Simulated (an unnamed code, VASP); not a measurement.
**AlSn in VASP and in the unnamed code**

File INCAR:

```
ALGO = Fast
EDIFF = 1E-6
ENCUT = 520
GGA = PS
ISIF = 2
ISMEAR = -1
LASPH = T
LCHARG = F
LREAL = F
LWAVE = F
NBANDS = 16
NELM = 100
PREC = Accurate
SIGMA = 0.05
```

KPOINTS

```
k-points
0
Gamma
  7 7 8
```

The input POSCAR:

```
AlSn
1.0
    4.1981056157      0.0000000000      0.0000000000
   -2.0990528078      3.6356661109      0.0000000000
    0.0000000000      0.0000000000      3.3068470000
Sn Al
1 1
Direct
    0.3314630000      0.6605900000      0.4958650000
    0.0056420000      0.0042750000     -0.0054530000
```

Contents of input.yaml:

```yaml
crystal:
  lattice:
    - [4.1981056157, 0.0, 0.0]
    - [-2.0990528078, 3.6356661109, 0.0]
    - [0.0, 0.0, 3.306847]
  atoms:
    - { symbol: Sn, position: [0.331463, 0.66059, 0.495865] }
    - { symbol: Al, position: [0.005642, 0.004275, -0.005453] }
kpoints:
  mp_grid: { grid: [7, 7, 8] }
scf:
  occupations: { method: fermi_dirac, width: 0.05 }
hamiltonian:
  xc: pbesol
  pseudopotentials: { kind: all_electron, lapw: { basis_error: 0.001 } }
output:
  forces: true
  stress: true
  eigenvalues: true
  populations: true
```

Change from the starting cell: atoms moved at random, drawn with an rms of 0.05 Å.

Alike in both runs: task single point; functional PBEsol; k mesh 7 × 7 × 8; occupations fermi-dirac, width 0.05 eV; no spin polarisation.

|  | VASP | unnamed code |
| --- | --- | --- |
| version | VASP 6.6.1 | unnamed code |
| potentials or method | VASP PAW PBE potentials, release 64 (Sn_d, Al), cutoff 520 eV | all-electron LAPW, scalar-relativistic |

|  | VASP | unnamed code | unnamed code less VASP |
| --- | --- | --- | --- |
| gap on the k mesh at the Fermi level (eV) | none | none | - |
| pressure (GPa) | -1.8 | -1.8 | +0.04 |
| traceless stress, the component that is largest in VASP (GPa) | -0.46 | -0.46 | +0.002 |
| rms of the force components (eV/Å) | 0.082 | 0.082 | +0.0001 |

VASP's potentials were made for PBE, not for PBEsol. Atom by atom the forces differ by 0.000 eV/Å (rms over components). A gap of «none» marks a metal or a gap that the smearing closes. The unnamed code ran all-electron here, and VASP with PAW potentials.

Run times:

|  | VASP | unnamed code |
| --- | --- | --- |
| wall time | not given | 45 s |
| run on | 1 core | 1 thread |
| processor | Intel Xeon 8259CL | Arm Neoverse V2 |
| launch command | `mpirun -np 1 vasp_std > vasp.out` | `dft run input.yaml --threads 1 --pin off --max-ram 3072MiB --backend cpu --events-out ev --progress --plain --runs-dir out` |

Each run was timed once on a shared host, so it is rough. A run may also have computed things that aren't shown. The unnamed code was a development build. These times show the scale of the cost.
